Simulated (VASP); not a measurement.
# PbO (P6_3/mmc) in VASP: single point with HSE06

Aim: the single point of PbO with HSE06.

All numbers are computed with VASP 6.6.1; they aren't measurements. Logs are shortened: lines on timing, memory, paths and dates and some standing lists are left out, and cuts for length are marked.

### 1 The cell of the first run

Symmetry: P6_3/mmc, No. 194, hexagonal system. The conventional cell has a = 3.566 Å, b = 3.566 Å, c = 6.470 Å, α = 90.00°, β = 90.00°, γ = 120.00°. Within 3.6 Å of Pb (site symmetry -3m) lie 6 O at 2.62 Å and 8 Pb at 3.24 to 3.57 Å. O (site symmetry -6m2) has 6 Pb at 2.62 Å and 6 O at 3.57 Å within 3.6 Å.

### 2 Single point, HSE06, non-collinear spin, zero start, spin-orbit coupling

POSCAR

```
PbO
1.0
    3.5664584732      0.0000000000      0.0000000000
   -1.7832292366      3.0886436394      0.0000000000
    0.0000000000      0.0000000000      6.4701096399
Pb O
2 2
Direct
    0.0000000000      0.0000000000      0.0000000000
    0.0000000000      0.0000000000      0.5000000000
    0.3333333333      0.6666666667      0.2500000000
    0.6666666667      0.3333333333      0.7500000000
```

INCAR.step1

```
ALGO     = Normal         # electronic algorithm
EDIFF    = 1E-5           # SCF threshold, eV
ENCUT    = 520            # plane-wave cutoff, eV
GGA      = PE             # functional
GGA_COMPAT= F            
ISIF     = 2              # what is computed and relaxed
ISMEAR   = -1             # smearing method
KPAR     = 8            
LASPH    = T              # aspherical terms in the spheres
LCHARG   = F              # write CHGCAR
LORBIT   = 11             # projections on sites
LORBMOM  = T            
LREAL    = F              # projectors in reciprocal space
LSORBIT  = T              # spin-orbit coupling
LWAVE    = T              # write WAVECAR
MAGMOM   = 0 0 0 0 0 0 0 0 0 0 0 0 # initial moments
NBANDS   = 54             # bands
NELM     = 150            # most SCF steps
PREC     = Accurate       # precision mode
SIGMA    = 0.02           # smearing width, eV
```

INCAR.step2

```
ALGO     = Normal         # electronic algorithm
EDIFF    = 1E-6           # SCF threshold, eV
ENCUT    = 520            # plane-wave cutoff, eV
GGA      = PE             # functional
GGA_COMPAT= F            
HFSCREEN = 0.2079         # screening, 1/A
ISIF     = 2              # what is computed and relaxed
ISMEAR   = -1             # smearing method
ISTART   = 1            
KPAR     = 8            
LASPH    = T              # aspherical terms in the spheres
LCHARG   = F              # write CHGCAR
LHFCALC  = T              # exact exchange
LORBIT   = 11             # projections on sites
LORBMOM  = T            
LREAL    = F              # projectors in reciprocal space
LSORBIT  = T              # spin-orbit coupling
LWAVE    = F              # write WAVECAR
MAGMOM   = 0 0 0 0 0 0 0 0 0 0 0 0 # initial moments
NBANDS   = 54             # bands
NELM     = 150            # most SCF steps
PREC     = Accurate       # precision mode
PRECFOCK = Normal       
SIGMA    = 0.02           # smearing width, eV
```

KPOINTS

```
k-points
0
Gamma
  6 6 2
```

Potentials or basis: VASP PAW PBE potentials, release 64 (Pb_d, O).

Run with:

```
cat potpaw_PBE.64/Pb_d/POTCAR potpaw_PBE.64/O/POTCAR > POTCAR
cp INCAR.step1 INCAR
mpirun -np 8 vasp_ncl > vasp.out
cp INCAR.step2 INCAR
mpirun -np 8 vasp_ncl > vasp.out
```

OUTCAR:

```text
EDIFF = 1E-6
   ENCUT = 520
   GGA = PE
   HFSCREEN = 0.2079
   ISIF = 2
   ISMEAR = -1
   ISTART = 1
   LASPH = T
   LHFCALC = T
   LORBIT = 11
   LREAL = F
   LSORBIT = T
   NELM = 150
   PREC = Accurate
   PRECFOCK = Normal

 ion  position               nearest neighbor table
   1  0.000  0.000  0.000-   3 2.62   4 2.62   4 2.62   3 2.62   4 2.62   3 2.62   2 3.24   2 3.24

   2  0.000  0.000  0.500-   3 2.62   4 2.62   4 2.62   3 2.62   4 2.62   3 2.62   1 3.24   1 3.24

   3  0.333  0.667  0.250-   1 2.62   2 2.62   1 2.62   2 2.62   1 2.62   2 2.62
   4  0.667  0.333  0.750-   1 2.62   2 2.62   1 2.62   2 2.62   1 2.62   2 2.62

  LATTYP: Found a hexagonal cell.
 ALAT       =     3.5664584732
 C/A-ratio  =     1.8141553276

  Lattice vectors:

 A1 = (   3.5664584732,   0.0000000000,   0.0000000000)
 A2 = (  -1.7832292366,   3.0886436394,   0.0000000000)
 A3 = (   0.0000000000,   0.0000000000,   6.4701096399)

Analysis of symmetry for initial positions (statically):
=====================================================================
 Subroutine PRICEL returns:
 Original cell was already a primitive cell.

 Routine SETGRP: Setting up the symmetry group for a
 hexagonal supercell.

 Subroutine GETGRP returns: Found 24 space group operations
 (whereof 12 operations were pure point group operations)
 out of a pool of 24 trial point group operations.

The static configuration has the point symmetry D_3d.
 The point group associated with its full space group is D_6h.

Analysis of symmetry for dynamics (positions and initial velocities):
=====================================================================
 Subroutine PRICEL returns:
 Original cell was already a primitive cell.

 Routine SETGRP: Setting up the symmetry group for a
 hexagonal supercell.

 Subroutine GETGRP returns: Found 24 space group operations
 (whereof 12 operations were pure point group operations)
 out of a pool of 24 trial point group operations.

The dynamic configuration has the point symmetry D_3d.
 The point group associated with its full space group is D_6h.

Analysis of structural, dynamic, and magnetic symmetry:
=====================================================================
 Subroutine PRICEL returns:
 Original cell was already a primitive cell.

 Routine SETGRP: Setting up the symmetry group for a
 hexagonal supercell.

 Subroutine GETGRP returns: Found 24 space group operations
 (whereof 12 operations were pure point group operations)
 out of a pool of 24 trial point group operations.

The overall configuration has the point symmetry D_3d.
 The point group associated with its full space group is D_6h.

 Subroutine INISYM returns: Found 24 space group operations
 (whereof 12 operations are pure point group operations),
 and found     1 'primitive' translations

----------------------------------------------------------------------------------------

                                     Primitive cell

  volume of cell :      71.2716

  direct lattice vectors                    reciprocal lattice vectors
     3.566458473  0.000000000  0.000000000     0.280390199  0.161883357  0.000000000
    -1.783229237  3.088643639  0.000000000     0.000000000  0.323766713  0.000000000
     0.000000000  0.000000000  6.470109640     0.000000000  0.000000000  0.154556886

  length of vectors
     3.566458473  3.566458473  6.470109640     0.323766713  0.323766713  0.154556886

  position of ions in fractional coordinates (direct lattice)
     0.000000000  0.000000000  0.000000000
     0.000000000  0.000000000  0.500000000
     0.333333333  0.666666667  0.250000000
     0.666666667  0.333333333  0.750000000

  ion indices of the primitive-cell ions
   primitive index   ion index
                 1           1
                 2           2
                 3           3
                 4           4

[... 111 lines left out ...]
  ext. energy  EPLUGINS =         0.00000000
  ---------------------------------------------------
  free energy    TOTEN  =       -25.59375876 eV

  energy without entropy =      -25.59351147  energy(sigma->0) =      -25.59363512

 E-fermi :   6.3951     XC(G=0):  -8.7418

 val. band max:        6.3357098205   @ k =   0.0000   0.0000   0.0000
 cond. band min:       6.4771169811   @ k =   0.5000  -0.0000   0.0000
 fundamental gap:      0.1414071606
 Fermi energy:         6.3950979951

 k-point     1 :       0.0000    0.0000    0.0000
  band No.  band energies     occupation
      1     -13.7941      1.00000
      2     -13.7941      1.00000
      3     -13.6781      1.00000
      4     -13.6781      1.00000
      5     -13.6653      1.00000
      6     -13.6653      1.00000
[... 759 lines left out ...]
     51      12.4639      0.00000
     52      12.4639      0.00000
 [bands above 52 left out]

------------------------ aborting loop because EDIFF is reached ----------------------------------------

  FORCE on cell =-STRESS in cart. coord.  units (eV):
  Direction    XX          YY          ZZ          XY          YZ          ZX
  --------------------------------------------------------------------------------------
  -------------------------------------------------------------------------------------
  Total       -0.0471604     -0.0471604     -0.3113201      0.0000000     -0.0000000      0.0000000
  in kB       -1.0601612     -1.0601612     -6.9984379      0.0000000     -0.0000000      0.0000000
  external PRESSURE =      -3.0395867 kB  Pullay stress =       0.0000000 kB

 VOLUME and BASIS-vectors are now :
 -----------------------------------------------------------------------------
  energy-cutoff  :      520.00
  volume of cell :       71.27
      direct lattice vectors                 reciprocal lattice vectors
     3.566458473  0.000000000  0.000000000     0.280390199  0.161883357  0.000000000
    -1.783229237  3.088643639  0.000000000     0.000000000  0.323766713  0.000000000
     0.000000000  0.000000000  6.470109640     0.000000000  0.000000000  0.154556886

 POSITION                                       TOTAL-FORCE (eV/Angst)
 -----------------------------------------------------------------------------------
      0.00000      0.00000      0.00000        -0.000000      0.000000      0.000000
      0.00000      0.00000      3.23505         0.000000      0.000000      0.000000
     -0.00000      2.05910      1.61753        -0.000000     -0.000000     -0.000000
      1.78323      1.02955      4.85258         0.000000      0.000000     -0.000000
 -----------------------------------------------------------------------------------
    total drift:                               -0.000002      0.000000     -0.000003

  FREE ENERGIE OF THE ION-ELECTRON SYSTEM (eV)
  ---------------------------------------------------
  free  energy   TOTEN  =       -25.5937587633 eV

  energy  without entropy=      -25.5935114739  energy(sigma->0) =      -25.59363512

 orbital moment (x)

 # of ion     p       d       tot
 ----------------------------------------
  1         0.000  -0.000  -0.000
  2        -0.000  -0.000  -0.000
  3        -0.000   0.000  -0.000
  4         0.000   0.000   0.000
 ----------------------------------------
            0.000  -0.000  -0.000

 orbital moment (y)

 # of ion     p       d       tot
 ----------------------------------------
  1         0.000  -0.000  -0.000
  2        -0.000   0.000   0.000
  3         0.000   0.000   0.000
  4         0.000   0.000   0.000
 ----------------------------------------
            0.000   0.000   0.000

 orbital moment (z)

 # of ion     p       d       tot
 ----------------------------------------
  1         0.000  -0.000  -0.000
  2         0.000   0.000   0.000
  3         0.000   0.000   0.000
  4        -0.000   0.000  -0.000
 ----------------------------------------
            0.000  -0.000   0.000

 Spin-Orbit-Coupling matrix elements

 Ion:    1  E_soc:     -0.6492649
 l=   1
     0.0000000    -0.0440678    -0.0435197
    -0.0440678     0.0000000    -0.0440678
    -0.0435197    -0.0440678     0.0000000
 l=   2
     0.0000000    -0.0128180     0.0000000    -0.0128180    -0.0516957
    -0.0128180     0.0000000    -0.0386564    -0.0126966    -0.0128180
     0.0000000    -0.0386564     0.0000000    -0.0386564     0.0000000
    -0.0128180    -0.0126966    -0.0386564     0.0000000    -0.0128180
    -0.0516957    -0.0128180     0.0000000    -0.0128180     0.0000000
 l=   3
     0.0000000     0.0000000     0.0000000     0.0000000     0.0000000     0.0000000     0.0000000
     0.0000000     0.0000000     0.0000000     0.0000000     0.0000000     0.0000000     0.0000000
     0.0000000     0.0000000     0.0000000     0.0000000     0.0000000     0.0000000     0.0000000
     0.0000000     0.0000000     0.0000000     0.0000000     0.0000000     0.0000000     0.0000000
[... 49 lines left out ...]
 l=   2
     0.0000000     0.0000000     0.0000000     0.0000000     0.0000000
     0.0000000     0.0000000     0.0000000     0.0000000     0.0000000
     0.0000000     0.0000000     0.0000000     0.0000000     0.0000000
     0.0000000     0.0000000     0.0000000     0.0000000     0.0000000
     0.0000000     0.0000000     0.0000000     0.0000000     0.0000000
 l=   3
     0.0000000     0.0000000     0.0000000     0.0000000     0.0000000     0.0000000     0.0000000
     0.0000000     0.0000000     0.0000000     0.0000000     0.0000000     0.0000000     0.0000000
     0.0000000     0.0000000     0.0000000     0.0000000     0.0000000     0.0000000     0.0000000
     0.0000000     0.0000000     0.0000000     0.0000000     0.0000000     0.0000000     0.0000000
     0.0000000     0.0000000     0.0000000     0.0000000     0.0000000     0.0000000     0.0000000
     0.0000000     0.0000000     0.0000000     0.0000000     0.0000000     0.0000000     0.0000000
     0.0000000     0.0000000     0.0000000     0.0000000     0.0000000     0.0000000     0.0000000

 total charge

# of ion       s       p       d       tot
------------------------------------------
    1        1.527   0.444   9.869  11.840
    2        1.527   0.444   9.869  11.840
    3        1.589   3.321   0.000   4.910
    4        1.589   3.321   0.000   4.910
--------------------------------------------------
tot          6.233   7.530  19.738  33.501

 magnetization (x)

# of ion       s       p       d       tot
------------------------------------------
    1        0.000   0.000   0.000   0.000
    2       -0.000  -0.000   0.000  -0.000
    3        0.000  -0.000   0.000  -0.000
    4        0.000   0.000   0.000   0.000
--------------------------------------------------
tot         -0.000  -0.000   0.000  -0.000

 magnetization (y)

# of ion       s       p       d       tot
------------------------------------------
    1       -0.000   0.000   0.000  -0.000
    2        0.000   0.000   0.000   0.000
    3        0.000  -0.000   0.000  -0.000
    4        0.000   0.000   0.000   0.000
--------------------------------------------------
tot         -0.000   0.000   0.000  -0.000

 magnetization (z)

# of ion       s       p       d       tot
------------------------------------------
    1       -0.000  -0.000   0.000  -0.000
    2        0.000  -0.000   0.000  -0.000
    3        0.000   0.000   0.000   0.000
    4        0.000   0.000   0.000   0.000
--------------------------------------------------
tot         -0.000  -0.000   0.000  -0.000
```

Run time: 41 min. Hardware: 8 MPI ranks of Intel Xeon 6975P-C (Granite Rapids), shared host; peak memory 0.56 GiB.

Results:

```yaml
Free_energy: -25.5938 eV
Pressure: -0.3 GPa
Net_moment: 0.00 μB per cell
Valence_electrons_inside_the_program's_atomic_spheres: Pb 11.84; O 4.91
```

Stress tensor (GPa, compression positive):
```
-0.11  0.00  0.00
 0.00 -0.11  0.00
 0.00  0.00 -0.70
```

Moments on the atoms (μB; x, y, z):
```
Pb  0.00 0.00 0.00
Pb  0.00 0.00 0.00
O   0.00 0.00 0.00
O   0.00 0.00 0.00
```

Caveat: the k points lie up to 0.49 Å⁻¹ apart; the PAW data sets were made with another functional, which shifts forces and pressure a little.
